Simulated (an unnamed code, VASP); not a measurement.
## One calculation of AlGaN2, two programs

```
CELL_PARAMETERS angstrom
3.29457 0.00000 0.00000
0.00000 3.29457 0.00000
0.00000 0.00000 4.23320
ATOMIC_POSITIONS crystal
Al 0.50000 0.50000 0.50000
Ga 0.00000 0.00000 0.00000
N 0.50000 0.00000 0.74007
N 0.00000 0.50000 0.25993
```

Alike in both runs: task relaxation of the atoms; functional LDA; k mesh 8 × 8 × 6; occupations gaussian, width 0.05 eV; no spin polarisation.

|  | VASP | unnamed code |
| --- | --- | --- |
| version | VASP 6.6.1 | unnamed code |
| potentials or method | VASP PAW LDA potentials, release 64 (Al, Ga_d, N) | scalar-relativistic, plane waves, PAW |
| plane-wave cutoff (eV) | 520 | 520 |
| valence electrons in the cell | 26 | 26 |

```tsv
	VASP	unnamed code	unnamed code less VASP
gap on the k mesh at the Fermi level, each at its own relaxed structure (eV)	2.44	2.43	-0.011
```

The unnamed code warns that its potentials were made for another functional, while VASP's fit it. LDA's correlation is that of Perdew and Zunger in VASP and of Perdew and Wang (1992) in the unnamed code. The unnamed code's warnings: stress scf threshold loose.

How long it took:

- unnamed code: 15 s of wall time on 1 thread of an AMD EPYC 7R43 (Zen 3), started by `dft run input.yaml --threads 1 --pin off --max-ram 2048MiB --backend cpu --events-out ev --progress --plain --runs-dir out`.

Each run was timed once on a host shared with other jobs, which can slow it. The unnamed code's time covers its whole relaxation, of 4 steps. The unnamed code was a development build. These times show the scale of the cost.
